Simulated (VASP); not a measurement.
# Bi2Te in VASP: single point with r2SCAN

Aim: the single point of Bi2Te with r2SCAN.

All numbers are computed with VASP 6.6.1; they aren't measurements. Logs are shortened: lines on timing, memory, paths and dates and some standing lists are left out, and cuts for length are marked.

### Step 1. The cell of the first run

The typed cell holds 6 atoms: a = 6.625 Å, b = 6.625 Å, c = 6.625 Å, α = 102.60°, β = 102.60°, γ = 124.31°.

### Step 2. Single point, r2SCAN

Contents of POSCAR:

```
Bi2Te
1.0
   -4.1423898145      4.1423898145      3.0945267813
    4.1423898145     -4.1423898145      3.0945267813
    4.1423898145      4.1423898145     -3.0945267813
Bi Te
4 2
Direct
    0.3750000000      0.6250270731      0.7500270731
    0.8750000000      0.6249729269      0.2499729269
    0.3749729269      0.1250000000      0.7499729269
    0.3750270731      0.6250000000      0.2500270731
    0.0000000000      0.0000000000      0.0000000000
    0.7500000000      0.2500000000      0.5000000000
```

Contents of INCAR.step1:

```
SYSTEM = Bi2Te
ALGO = Normal
EDIFF = 1E-4
ENCUT = 520
GGA = PE
ISMEAR = 0
LASPH = .True.
LCHARG = .False.
LREAL = .False.
LWAVE = .True.
NBANDS = 45
NELM = 100
PREC = Accurate
SIGMA = 0.1
```

Contents of INCAR.step2:

```
SYSTEM = Bi2Te
ALGO = Normal
EDIFF = 1E-7
ENCUT = 520
ISIF = 2
ISMEAR = 0
ISTART = 1
LASPH = .True.
LCHARG = .True.
LELF = .True.
LMIXTAU = .True.
LREAL = .False.
LVHAR = .True.
LWAVE = .False.
METAGGA = R2SCAN
NBANDS = 45
NELM = 100
PREC = Accurate
SIGMA = 0.1
```

Contents of KPOINTS:

```
k-points
0
Gamma
  8 8 8
  0 0 0
```

Potentials or basis: VASP PAW PBE potentials, release 64 (Bi_d, Te).

Command:

```sh
cat potpaw_PBE.64/Bi_d/POTCAR potpaw_PBE.64/Te/POTCAR > POTCAR
cp INCAR.step1 INCAR
mpirun -np 1 vasp_std > vasp.out
cp INCAR.step2 INCAR
mpirun -np 1 vasp_std > vasp.out
```

OUTCAR:

```text
SYSTEM = Bi2Te
   EDIFF = 1E-7
   ENCUT = 520
   ISIF = 2
   ISMEAR = 0
   ISTART = 1
   LASPH = .True.
   LREAL = .False.
   METAGGA = R2SCAN
   NELM = 100
   PREC = Accurate

 ion  position               nearest neighbor table
   1  0.375  0.625  0.750-   6 3.11   5 3.11   4 3.31   4 3.31   3 3.31   3 3.31
   2  0.875  0.625  0.250-   6 3.11   5 3.11   4 3.31   4 3.31   3 3.31   3 3.31
   3  0.375  0.125  0.750-   5 3.11   6 3.11   1 3.31   2 3.31   1 3.31   2 3.31
   4  0.375  0.625  0.250-   5 3.11   6 3.11   2 3.31   1 3.31   1 3.31   2 3.31
   5  0.000  0.000  0.000-   4 3.11   3 3.11   2 3.11   1 3.11
   6  0.750  0.250  0.500-   1 3.11   2 3.11   3 3.11   4 3.11

  LATTYP: Found a body centered tetragonal cell.
 ALAT       =     8.2847796290
 C/A-ratio  =     0.7470390089

  Lattice vectors:

 A1 = (  -4.1423898145,   4.1423898145,   3.0945267813)
 A2 = (   4.1423898145,  -4.1423898145,   3.0945267813)
 A3 = (   4.1423898145,   4.1423898145,  -3.0945267813)

Analysis of symmetry for initial positions (statically):
=====================================================================
 Subroutine PRICEL returns:
 Original cell was already a primitive cell.

 Routine SETGRP: Setting up the symmetry group for a
 body centered tetragonal supercell.

 Subroutine GETGRP returns: Found  8 space group operations
 (whereof  4 operations were pure point group operations)
 out of a pool of 16 trial point group operations.

The static configuration has the point symmetry S_4 .
 The point group associated with its full space group is D_2d.

Analysis of symmetry for dynamics (positions and initial velocities):
=====================================================================
 Subroutine PRICEL returns:
 Original cell was already a primitive cell.

 Routine SETGRP: Setting up the symmetry group for a
 body centered tetragonal supercell.

 Subroutine GETGRP returns: Found  8 space group operations
 (whereof  4 operations were pure point group operations)
 out of a pool of 16 trial point group operations.

The dynamic configuration has the point symmetry S_4 .
 The point group associated with its full space group is D_2d.

 Subroutine INISYM returns: Found  8 space group operations
 (whereof  4 operations are pure point group operations),
 and found     1 'primitive' translations

----------------------------------------------------------------------------------------

                                     Primitive cell

  volume of cell :     212.4008

  direct lattice vectors                    reciprocal lattice vectors
    -4.142389815  4.142389815  3.094526781     0.000000000  0.120703271  0.161575593
     4.142389815 -4.142389815  3.094526781     0.120703271  0.000000000  0.161575593
     4.142389815  4.142389815 -3.094526781     0.120703271  0.120703271  0.000000000

  length of vectors
     6.625321332  6.625321332  6.625321332     0.201682800  0.201682800  0.170700203

  position of ions in fractional coordinates (direct lattice)
     0.375000000  0.625027073  0.750027073
     0.875000000  0.624972927  0.249972927
     0.374972927  0.125000000  0.749972927
     0.375027073  0.625000000  0.250027073
     0.000000000  0.000000000  0.000000000
     0.750000000  0.250000000  0.500000000

  ion indices of the primitive-cell ions
   primitive index   ion index
                 1           1
                 2           2
                 3           3
                 4           4
                 5           5
                 6           6

----------------------------------------------------------------------------------------

 KPOINTS: k-points

Automatic generation of k-mesh.
 Grid dimensions read from file:
 generate k-points for:    8    8    8

 Generating k-lattice:

  Cartesian coordinates                     Fractional coordinates (reciprocal lattice)
     0.000000000  0.015087909  0.020196949     0.125000000 -0.000000000  0.000000000
     0.015087909  0.000000000  0.020196949    -0.000000000  0.125000000  0.000000000
     0.015087909  0.015087909  0.000000000     0.000000000  0.000000000  0.125000000

  Length of vectors
     0.025210350  0.025210350  0.021337525

  Shift w.r.t. Gamma in fractional coordinates (k-lattice)
     0.000000000  0.000000000  0.000000000

 Subroutine IBZKPT returns following result:
 ===========================================

 Found     59 irreducible k-points:

 Following reciprocal coordinates:
            Coordinates               Weight
  0.000000  0.000000  0.000000      1.000000
  0.125000  0.000000  0.000000      8.000000
  0.250000  0.000000  0.000000      8.000000
  0.375000  0.000000  0.000000      8.000000
  0.500000  0.000000  0.000000      4.000000
  0.125000  0.125000  0.000000      8.000000
[... 16 lines left out ...]
  0.250000  0.125000  0.125000     16.000000
  0.375000  0.125000  0.125000      8.000000
 [... further k-points ...]
   k-points           NKPTS =     59   k-points in BZ     NKDIM =     59   number of bands    NBANDS=     45
   number of dos      NEDOS =    301   number of ions     NIONS =      6
   total plane-waves  NPLWV = 125000
   dimension x,y,z NGX =    50 NGY =   50 NGZ =   50
   dimension x,y,z NGXF=   100 NGYF=  100 NGZF=  100
   ions per type =               4   2
   NGX,Y,Z   is equivalent  to a cutoff of  12.55, 12.55, 12.55 a.u.
   NGXF,Y,Z  is equivalent  to a cutoff of  25.09, 25.09, 25.09 a.u.
 SYSTEM =  Bi2Te
   PREC   = accura    normal or accurate (medium, high low for compatibility)
   ISTART =      1    job   : 0-new  1-cont  2-samecut
   ICHARG =      0    charge: 1-file 2-atom 10-const
   ISPIN  =      1    spin polarized calculation?
   LNONCOLLINEAR =      F non collinear calculations
   LSORBIT =      F    spin-orbit coupling
   LASPH  =      T    aspherical Exc in radial PAW
   ENCUT  =  520.0 eV  38.22 Ry    6.18 a.u.  12.32 12.32 12.32*2*pi/ulx,y,z
   NELM   =    100;   NELMIN=  2; NELMDL=  0     # of ELM steps
   EDIFF  = 0.1E-06   stopping-criterion for ELM
   LREAL  =      F    real-space projection
   EDIFFG = 0.1E-05   stopping-criterion for IOM
   NSW    =      0    number of steps for IOM
   IBRION =     -1    ionic relax: 0-MD 1-quasi-New 2-CG
   NFREE  =      0    steps in history (QN), initial steepest desc. (CG)
   ISIF   =      2    stress and relaxation
   ISYM   =      2    0-nonsym 1-usesym 2-fastsym
   POTIM  = 0.5000    time-step for ionic-motion
   TEBEG  =    0.0;   TEEND  =   0.0 temperature during run
   PSTRESS=    0.0 pullay stress
   NELECT =      72.0000    total number of electrons
   NUPDOWN=      -1.0000    fix difference up-down
   EMIN   =  10.00;   EMAX   =-10.00  energy-range for DOS
   EFERMI =   0.00;   METHOD = LEGACY
   ISMEAR =     0;   SIGMA  =   0.10  broadening in eV -4-tet -1-fermi 0-gaus
   EFERMI_NEDOS =   21; number of points for ismear=-14 and -15
   IALGO  =     38    algorithm
   IMIX   =      4    mixing-type and parameters
     AMIX     =   0.40;   BMIX     =  1.00
     AMIX_MAG =   1.60;   BMIX_MAG =  1.00
  volume/ion in A,a.u.               =      35.40       238.89
  Fermi-wavevector in a.u.,A,eV,Ry     =   1.141476  2.157078 17.727961  1.302968
  Thomas-Fermi vector in A             =   2.278176
   LORBIT       =      0    0 simple, 1 ext, 2 COOP (PROOUT), +10 PAW based schemes
   METAGGA = R2SCAN    functional components
   LHFCALC =     F    Hartree Fock is set to
   AEXX    =    0.0000 exact exchange contribution
   IVDW    =     0    specifies the selected vdW correction
   LEPSILON=     F    determine dielectric tensor
   LRPA    =     F    only Hartree local field effects (RPA)
 non-spin polarized calculation
 Gauss-broadening in eV      SIGMA  =   0.10
  energy-cutoff  :      520.00
  volume of cell :      212.40
 maximum number of plane-waves:      5775
 NGX is ok and might be reduce to    50

 number of electron      72.0000006 magnetization

 Free energy of the ion-electron system (eV)
  ---------------------------------------------------
  ext. energy  EPLUGINS =         0.00000000
  ---------------------------------------------------
  free energy    TOTEN  =      -285.14884107 eV

  energy without entropy =     -285.13694819  energy(sigma->0) =     -285.14289463

 E-fermi :   5.7764     XC(G=0):  -9.8699

 val. band max:        5.7702402640   @ k =   0.5000   0.5000   0.5000
 cond. band min:       5.7765583906   @ k =   0.5000   0.5000   0.1250
 fundamental gap:      0.0063181266
 Fermi energy:         5.7764074044

 k-point     1 :       0.0000    0.0000    0.0000
  band No.  band energies     occupation
      1     -17.9154      2.00000
      2     -17.9090      2.00000
      3     -17.8994      2.00000
      4     -17.8994      2.00000
      5     -17.8417      2.00000
      6     -17.8267      2.00000
[... 37 lines left out ...]
     44      10.7177      0.00000
     45      11.3990      0.00000

 k-point     2 :       0.1250    0.0000    0.0000
  band No.  band energies     occupation
      1     -17.9104      2.00000
      2     -17.9060      2.00000
      3     -17.8944      2.00000
      4     -17.8931      2.00000
      5     -17.8397      2.00000
      6     -17.8243      2.00000
[... 37 lines left out ...]
     44      10.4235      0.00000
     45      11.6847      0.00000

 k-point     3 :       0.2500    0.0000    0.0000
  band No.  band energies     occupation
      1     -17.9070      2.00000
      2     -17.9027      2.00000
      3     -17.8760      2.00000
      4     -17.8652      2.00000
      5     -17.8353      2.00000
      6     -17.8179      2.00000
[... 997 lines left out ...]
     44       9.8845      0.00000
     45      11.2407      0.00000

 k-point    24 :       0.3750    0.1250    0.1250
  band No.  band energies     occupation
      1     -17.8963      2.00000
      2     -17.8924      2.00000
      3     -17.8431      2.00000
      4     -17.8394      2.00000
      5     -17.8153      2.00000
      6     -17.8033      2.00000
[... 37 lines left out ...]
     44       9.7906      0.00000
     45      11.2923      0.00000

 [... further k-points ...]

------------------------ aborting loop because EDIFF is reached ----------------------------------------

  FORCE on cell =-STRESS in cart. coord.  units (eV):
  Direction    XX          YY          ZZ          XY          YZ          ZX
  --------------------------------------------------------------------------------------
  -------------------------------------------------------------------------------------
  Total       -0.0161844     -0.0161844     -0.0240323      0.0000000      0.0000000      0.0000000
  in kB       -0.1220820     -0.1220820     -0.1812796      0.0000000      0.0000000      0.0000000
  external PRESSURE =      -0.1418145 kB  Pullay stress =       0.0000000 kB

 VOLUME and BASIS-vectors are now :
 -----------------------------------------------------------------------------
  energy-cutoff  :      520.00
  volume of cell :      212.40
      direct lattice vectors                 reciprocal lattice vectors
    -4.142389815  4.142389815  3.094526781     0.000000000  0.120703271  0.161575593
     4.142389815 -4.142389815  3.094526781     0.120703271  0.000000000  0.161575593
     4.142389815  4.142389815 -3.094526781     0.120703271  0.120703271  0.000000000

 POSITION                                       TOTAL-FORCE (eV/Angst)
 -----------------------------------------------------------------------------------
      4.14261      2.07119      0.77363        -0.000091      0.000000     -0.000000
     -0.00022      2.07119      3.86816         0.000091      0.000000     -0.000000
      2.07119      4.14217     -0.77363        -0.000000      0.000091     -0.000000
      2.07119      0.00022      2.32090         0.000000     -0.000091     -0.000000
      0.00000      0.00000      0.00000         0.000000      0.000000      0.000000
     -0.00000      4.14239      1.54726        -0.000000      0.000000      0.000000
 -----------------------------------------------------------------------------------
    total drift:                               -0.000000     -0.000000     -0.000000

  FREE ENERGIE OF THE ION-ELECTRON SYSTEM (eV)
  ---------------------------------------------------
  free  energy   TOTEN  =      -285.1488410670 eV

  energy  without entropy=     -285.1369481852  energy(sigma->0) =     -285.14289463
```

Wall time 50 min (1 thread of Oxide Virtual Turin-like, shared host); peak memory 0.64 GiB.

Results:

- Free energy: -285.1488 eV
- Pressure: 0.0 GPa
- Band gap on the k mesh: zero (bands 36 and 37 overlap by 0.27 eV)

Caveat: the PAW data sets were made with another functional, which shifts forces and pressure a little; spin-orbit coupling is left out, which moves the levels of the heavy elements.
